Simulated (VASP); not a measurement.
Wanted: the native input for a VASP 6.6.1 run.

- Task: electric field gradients
- Functional: PBE
- Potentials or basis: VASP PAW PBE potentials, release 64 (Lu)
- Cutoff: 520 eV
- k mesh: 15 × 15 × 15
- Occupations: fermi-dirac, width 0.05 eV
- Spin: no spin polarisation
- Dipole correction: no
- Further INCAR settings: ALGO = Normal; EDIFF = 1e-08; NBANDS = 18

The structure of Lu lies in POSCAR:

```
Lu
1.0
    0.0000000000      2.4530351867      2.4530351867
    2.4530351867      0.0000000000      2.4530351867
    2.4530351867      2.4530351867      0.0000000000
Lu
1
Direct
    0.0000000000      0.0000000000      0.0000000000
```

This isn't the form of Lu at room conditions, which is hcp.

The input as run:

INCAR

```
SYSTEM = Lu
  ALGO = Normal
  EDIFF = 1E-8
  ENCUT = 520
  GGA = PE
  ISIF = 2
  ISMEAR = -1
  LASPH = .TRUE.
  LCHARG = .FALSE.
  LEFG = .TRUE.
  LREAL = .FALSE.
  LWAVE = .FALSE.
  NBANDS = 18
  NELM = 60
  PREC = Accurate
  SIGMA = 0.05
```

KPOINTS

```
k-points
0
G
  15 15 15
  0 0 0
```

Potentials or basis: VASP PAW PBE potentials, release 64 (Lu).

Launch:

```sh
$ cat potpaw_PBE.64/Lu/POTCAR > POTCAR
$ mpirun -np 1 vasp_std > vasp.out
```

Results of the run:

- Pressure: -0.7 GPa
- Band gap on the k mesh: zero (an odd number of electrons rules out a gap without spin polarisation)
- Largest electric field gradient by atom: under 0.05 V/Å² on every atom

Caveat: spin-orbit coupling is left out, which moves the levels of the heavy elements.

Wall time 48 s on 1 thread of AMD EPYC 9R45 96-Core Processor (Zen 5), on a shared host, peak memory 0.18 GiB.
